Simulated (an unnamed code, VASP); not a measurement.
## Two plane-wave programs on Ni

```
Ni
1.0
     2.23228    0.00000    0.00000
     0.00000    2.23228    0.00000
     0.00000    0.00000    2.23228
Ni
1
Direct
  0.00000 0.00000 0.00000
```

Alike in both runs: task relaxation of cell and atoms; functional PBE; k mesh 16 × 16 × 16; occupations fermi-dirac, width 0.05 eV; collinear spin.

```csv
,VASP,unnamed code
version,VASP 6.6.1,unnamed code
potentials or method,"VASP PAW PBE potentials, release 64 (Ni)","PAW with the unnamed code's default frozen-core files, scalar-relativistic"
plane-wave cutoff (eV),600,420
valence electrons in the cell,10,18
```

|  | VASP | unnamed code | unnamed code less VASP |
| --- | --- | --- | --- |
| net moment per atom (μB) | 0.54 | 0.56 | +0.023 |
| size of the moment on the site where the two differ most (μB) | 0.54 | 0.58 | +0.033 |
| relaxed volume (Å³/atom) | 12.60 | 12.64 | +0.035 |
| relaxed length of the cell vector where the two differ most in proportion (Å) | 2.327 | 2.329 | +0.0022 |

Site moments also hang on the region over which each program counts them. VASP's potentials hold 10 valence electrons a cell and the unnamed code's 18, so a difference there can come from the potentials and not from the codes.
